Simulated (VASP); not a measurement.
# CdS (F-43m) in VASP: single point with r2SCAN

Aim: the single point of CdS with r2SCAN.

Program: VASP 6.6.1. These are calculated values, not measurements. Logs are shortened: lines on timing, memory, paths and dates and some standing lists are left out, and cuts for length are marked.

## (1) The cell of the first run

The structure is cubic, space group F-43m (No. 216). The conventional cell has a = 5.819 Å, b = 5.819 Å, c = 5.819 Å, α = 90.00°, β = 90.00°, γ = 90.00°. Cd (site symmetry -43m) has 4 S at 2.52 Å within 3.3 Å. Within 3.3 Å of S (site symmetry -43m) lie 4 Cd at 2.52 Å.

## (2) Single point, r2SCAN

File POSCAR:

```
CdS
1.0
    0.0000000000      2.9095882302      2.9095882302
    2.9095882302      0.0000000000      2.9095882302
    2.9095882302      2.9095882302      0.0000000000
Cd S
1 1
Direct
    0.0000000000      0.0000000000      0.0000000000
    0.2500000000      0.2500000000      0.2500000000
```

File INCAR.step1:

```
PREC = Accurate
ENCUT = 550
ISMEAR = 0
SIGMA = 0.02
LREAL = F
LASPH = T
NELM = 120
ISYM = 0
NBANDS = 16
GGA = PE
ALGO = Normal
EDIFF = 1E-5
LWAVE = T
LCHARG = F
GGA_COMPAT = F
```

File INCAR.step2:

```
PREC = Accurate
ENCUT = 550
EDIFF = 1E-6
ISMEAR = 0
SIGMA = 0.02
LREAL = F
LASPH = T
NELM = 120
ALGO = Normal
ISIF = 2
LWAVE = F
LCHARG = F
METAGGA = R2SCAN
LMIXTAU = T
ISYM = 0
NBANDS = 16
ISTART = 1
GGA_COMPAT = F
```

File KPOINTS:

```
Automatic mesh
0
Gamma
  8 8 8
  0.5 0.5 0.5
```

Potentials or basis: VASP PAW PBE potentials, release 64 (Cd, S).

Run with:

```bash
$ cat potpaw_PBE.64/Cd/POTCAR potpaw_PBE.64/S/POTCAR > POTCAR
$ cp INCAR.step1 INCAR
$ mpirun -np 1 vasp_std > vasp.out
$ cp INCAR.step2 INCAR
$ mpirun -np 1 vasp_std > vasp.out
```

OUTCAR:

```text
PREC = Accurate
   ENCUT = 550
   EDIFF = 1E-6
   ISMEAR = 0
   LREAL = F
   LASPH = T
   NELM = 120
   ISIF = 2
   METAGGA = R2SCAN
   ISYM = 0
   ISTART = 1

 ion  position               nearest neighbor table
   1  0.000  0.000  0.000-   2 2.52   2 2.52   2 2.52   2 2.52
   2  0.250  0.250  0.250-   1 2.52   1 2.52   1 2.52   1 2.52

IMPORTANT INFORMATION: All symmetrisations will be switched off!
NOSYMM: (Re-)initialisation of all symmetry stuff for point group C_1.

----------------------------------------------------------------------------------------

                                     Primitive cell

  volume of cell :      49.2634

  direct lattice vectors                    reciprocal lattice vectors
     0.000000000  2.909588230  2.909588230    -0.171845622  0.171845622  0.171845622
     2.909588230  0.000000000  2.909588230     0.171845622 -0.171845622  0.171845622
     2.909588230  2.909588230  0.000000000     0.171845622  0.171845622 -0.171845622

  length of vectors
     4.114779136  4.114779136  4.114779136     0.297645349  0.297645349  0.297645349

  position of ions in fractional coordinates (direct lattice)
     0.000000000  0.000000000  0.000000000
     0.250000000  0.250000000  0.250000000

  ion indices of the primitive-cell ions
   primitive index   ion index
                 1           1
                 2           2

----------------------------------------------------------------------------------------

 KPOINTS: Automatic mesh

Automatic generation of k-mesh.
 Grid dimensions read from file:
 generate k-points for:    8    8    8

 Generating k-lattice:

  Cartesian coordinates                     Fractional coordinates (reciprocal lattice)
    -0.021480703  0.021480703  0.021480703     0.125000000  0.000000000  0.000000000
     0.021480703 -0.021480703  0.021480703     0.000000000  0.125000000  0.000000000
     0.021480703  0.021480703 -0.021480703     0.000000000  0.000000000  0.125000000

  Length of vectors
     0.037205669  0.037205669  0.037205669

  Shift w.r.t. Gamma in fractional coordinates (k-lattice)
     0.500000000  0.500000000  0.500000000

 Subroutine IBZKPT returns following result:
 ===========================================

 Found   1024 irreducible k-points:

 Following reciprocal coordinates:
            Coordinates               Weight
  0.062500  0.062500  0.062500      2.000000
  0.062500  0.000000  0.000000      2.000000
  0.000000  0.000000 -0.062500      2.000000
  0.000000  0.062500  0.000000      2.000000
  0.187500  0.062500  0.062500      2.000000
  0.062500  0.187500  0.062500      2.000000
[... 16 lines left out ...]
  0.000000  0.250000 -0.062500      2.000000
  0.250000  0.000000 -0.062500      2.000000
 [... further k-points ...]
   k-points           NKPTS =   1024   k-points in BZ     NKDIM =   1024   number of bands    NBANDS=     16
   number of dos      NEDOS =    301   number of ions     NIONS =      2
   total plane-waves  NPLWV =  32768
   dimension x,y,z NGX =    32 NGY =   32 NGZ =   32
   dimension x,y,z NGXF=    64 NGYF=   64 NGZF=   64
   ions per type =               1   1
   NGX,Y,Z   is equivalent  to a cutoff of  12.93, 12.93, 12.93 a.u.
   NGXF,Y,Z  is equivalent  to a cutoff of  25.86, 25.86, 25.86 a.u.
 SYSTEM =  unknown system
   PREC   = accura    normal or accurate (medium, high low for compatibility)
   ISTART =      1    job   : 0-new  1-cont  2-samecut
   ICHARG =      0    charge: 1-file 2-atom 10-const
   ISPIN  =      1    spin polarized calculation?
   LNONCOLLINEAR =      F non collinear calculations
   LSORBIT =      F    spin-orbit coupling
   LASPH  =      T    aspherical Exc in radial PAW
   ENCUT  =  550.0 eV  40.42 Ry    6.36 a.u.   7.87  7.87  7.87*2*pi/ulx,y,z
   NELM   =    120;   NELMIN=  2; NELMDL=  0     # of ELM steps
   EDIFF  = 0.1E-05   stopping-criterion for ELM
   LREAL  =      F    real-space projection
   EDIFFG = 0.1E-04   stopping-criterion for IOM
   NSW    =      0    number of steps for IOM
   IBRION =     -1    ionic relax: 0-MD 1-quasi-New 2-CG
   NFREE  =      0    steps in history (QN), initial steepest desc. (CG)
   ISIF   =      2    stress and relaxation
   ISYM   =      0    0-nonsym 1-usesym 2-fastsym
   POTIM  = 0.5000    time-step for ionic-motion
   TEBEG  =    0.0;   TEEND  =   0.0 temperature during run
   PSTRESS=    0.0 pullay stress
   NELECT =      18.0000    total number of electrons
   NUPDOWN=      -1.0000    fix difference up-down
   EMIN   =  10.00;   EMAX   =-10.00  energy-range for DOS
   EFERMI =   0.00;   METHOD = LEGACY
   ISMEAR =     0;   SIGMA  =   0.02  broadening in eV -4-tet -1-fermi 0-gaus
   EFERMI_NEDOS =   21; number of points for ismear=-14 and -15
   IALGO  =     38    algorithm
   IMIX   =      4    mixing-type and parameters
     AMIX     =   0.40;   BMIX     =  1.00
     AMIX_MAG =   1.60;   BMIX_MAG =  1.00
  volume/ion in A,a.u.               =      24.63       166.22
  Fermi-wavevector in a.u.,A,eV,Ry     =   1.170373  2.211683 18.636879  1.369772
  Thomas-Fermi vector in A             =   2.306832
   LORBIT       =      0    0 simple, 1 ext, 2 COOP (PROOUT), +10 PAW based schemes
   METAGGA = R2SCAN    functional components
   LHFCALC =     F    Hartree Fock is set to
   AEXX    =    0.0000 exact exchange contribution
   IVDW    =     0    specifies the selected vdW correction
   LEPSILON=     F    determine dielectric tensor
   LRPA    =     F    only Hartree local field effects (RPA)
 non-spin polarized calculation
 Gauss-broadening in eV      SIGMA  =   0.02
  energy-cutoff  :      550.00
  volume of cell :       49.26
 maximum number of plane-waves:      1458
   NGX = 15   NGY = 15   NGZ = 15

 number of electron      18.0000003 magnetization

 Free energy of the ion-electron system (eV)
  ---------------------------------------------------
  ext. energy  EPLUGINS =         0.00000000
  ---------------------------------------------------
  free energy    TOTEN  =       -29.67392867 eV

  energy without entropy =      -29.67392867  energy(sigma->0) =      -29.67392867

 E-fermi :   1.2488     XC(G=0):  -9.7697

 val. band max:        1.0791583648   @ k =   0.0625   0.0000   0.0000
 cond. band min:       3.0005950027   @ k =   0.0625   0.0625   0.0625
 fundamental gap:      1.9214366378
 Fermi energy:         1.2488116076

 k-point     1 :       0.0625    0.0625    0.0625
  band No.  band energies     occupation
      1     -11.7936      2.00000
      2      -6.8758      2.00000
      3      -6.8758      2.00000
      4      -6.8681      2.00000
      5      -6.3576      2.00000
      6      -6.3576      2.00000
[... 8 lines left out ...]
     15      12.8955      0.00000
     16      13.3680      0.00000

 k-point     2 :       0.0625    0.0000    0.0000
  band No.  band energies     occupation
      1     -11.7936      2.00000
      2      -6.8758      2.00000
      3      -6.8758      2.00000
      4      -6.8681      2.00000
      5      -6.3576      2.00000
      6      -6.3576      2.00000
[... 8 lines left out ...]
     15      12.8955      0.00000
     16      13.3680      0.00000

 k-point     3 :       0.0000    0.0000   -0.0625
  band No.  band energies     occupation
      1     -11.7936      2.00000
      2      -6.8758      2.00000
      3      -6.8758      2.00000
      4      -6.8681      2.00000
      5      -6.3576      2.00000
      6      -6.3576      2.00000
[... 8 lines left out ...]
     15      12.8955      0.00000
     16      13.3680      0.00000

 k-point     4 :       0.0000    0.0625    0.0000
  band No.  band energies     occupation
      1     -11.7936      2.00000
      2      -6.8758      2.00000
      3      -6.8758      2.00000
      4      -6.8681      2.00000
      5      -6.3576      2.00000
      6      -6.3576      2.00000
[... 8 lines left out ...]
     15      12.8955      0.00000
     16      13.3680      0.00000

 k-point     5 :       0.1875    0.0625    0.0625
  band No.  band energies     occupation
      1     -11.7120      2.00000
      2      -6.8501      2.00000
      3      -6.8358      2.00000
      4      -6.7920      2.00000
      5      -6.3659      2.00000
      6      -6.3502      2.00000
[... 8 lines left out ...]
     15      12.5488      0.00000
     16      13.9843      0.00000

 k-point     6 :       0.0625    0.1875    0.0625
  band No.  band energies     occupation
      1     -11.7120      2.00000
      2      -6.8501      2.00000
      3      -6.8358      2.00000
      4      -6.7920      2.00000
      5      -6.3659      2.00000
      6      -6.3502      2.00000
[... 8 lines left out ...]
     15      12.5488      0.00000
     16      13.9843      0.00000
[... 267 lines left out ...]
 k-point    21 :       0.3125    0.2500    0.2500
  band No.  band energies     occupation
      1     -11.5534      2.00000
      2      -6.7964      2.00000
      3      -6.7836      2.00000
      4      -6.5575      2.00000
      5      -6.3626      2.00000
      6      -6.3339      2.00000
[... 8 lines left out ...]
     15      12.6885      0.00000
     16      13.2549      0.00000

 k-point    22 :       0.0625   -0.2500    0.0000
  band No.  band energies     occupation
      1     -11.5534      2.00000
      2      -6.7964      2.00000
      3      -6.7836      2.00000
      4      -6.5575      2.00000
      5      -6.3626      2.00000
      6      -6.3339      2.00000
[... 8 lines left out ...]
     15      12.6885      0.00000
     16      13.2549      0.00000

 k-point    23 :       0.0000    0.2500   -0.0625
  band No.  band energies     occupation
      1     -11.5534      2.00000
      2      -6.7964      2.00000
      3      -6.7836      2.00000
      4      -6.5575      2.00000
      5      -6.3626      2.00000
      6      -6.3339      2.00000
[... 8 lines left out ...]
     15      12.6885      0.00000
     16      13.2549      0.00000

 k-point    24 :       0.2500    0.0000   -0.0625
  band No.  band energies     occupation
      1     -11.5534      2.00000
      2      -6.7964      2.00000
      3      -6.7836      2.00000
      4      -6.5575      2.00000
      5      -6.3626      2.00000
      6      -6.3339      2.00000
[... 8 lines left out ...]
     15      12.6885      0.00000
     16      13.2549      0.00000

 [... further k-points ...]
[... 5 lines left out ...]
  --------------------------------------------------------------------------------------
  -------------------------------------------------------------------------------------
  Total        0.7025221      0.7025221      0.7025222     -0.0000207     -0.0000210     -0.0000207
  in kB       22.8478835     22.8478847     22.8478872     -0.0006740     -0.0006816     -0.0006729
  external PRESSURE =      22.8478852 kB  Pullay stress =       0.0000000 kB

 VOLUME and BASIS-vectors are now :
 -----------------------------------------------------------------------------
  energy-cutoff  :      550.00
  volume of cell :       49.26
      direct lattice vectors                 reciprocal lattice vectors
     0.000000000  2.909588230  2.909588230    -0.171845622  0.171845622  0.171845622
     2.909588230  0.000000000  2.909588230     0.171845622 -0.171845622  0.171845622
     2.909588230  2.909588230  0.000000000     0.171845622  0.171845622 -0.171845622

 POSITION                                       TOTAL-FORCE (eV/Angst)
 -----------------------------------------------------------------------------------
      0.00000      0.00000      0.00000         0.000003      0.000003      0.000003
      1.45479      1.45479      1.45479        -0.000003     -0.000003     -0.000003
 -----------------------------------------------------------------------------------
    total drift:                               -0.000001     -0.000001     -0.000001

  FREE ENERGIE OF THE ION-ELECTRON SYSTEM (eV)
  ---------------------------------------------------
  free  energy   TOTEN  =       -29.6739286736 eV

  energy  without entropy=      -29.6739286736  energy(sigma->0) =      -29.67392867
```

Wall time 54 min (1 thread of Oxide Virtual Turin-like, shared host); peak memory 0.84 GiB.

What came out:

```
Free energy            : -29.6739 eV
Pressure               : 2.3 GPa
Band gap on the k mesh : 1.92 eV
```

Caveat: the PAW data sets were made with another functional, which shifts forces and pressure a little; a shifted mesh leaves out Γ, where band edges can lie. A k mesh can miss the band edges.
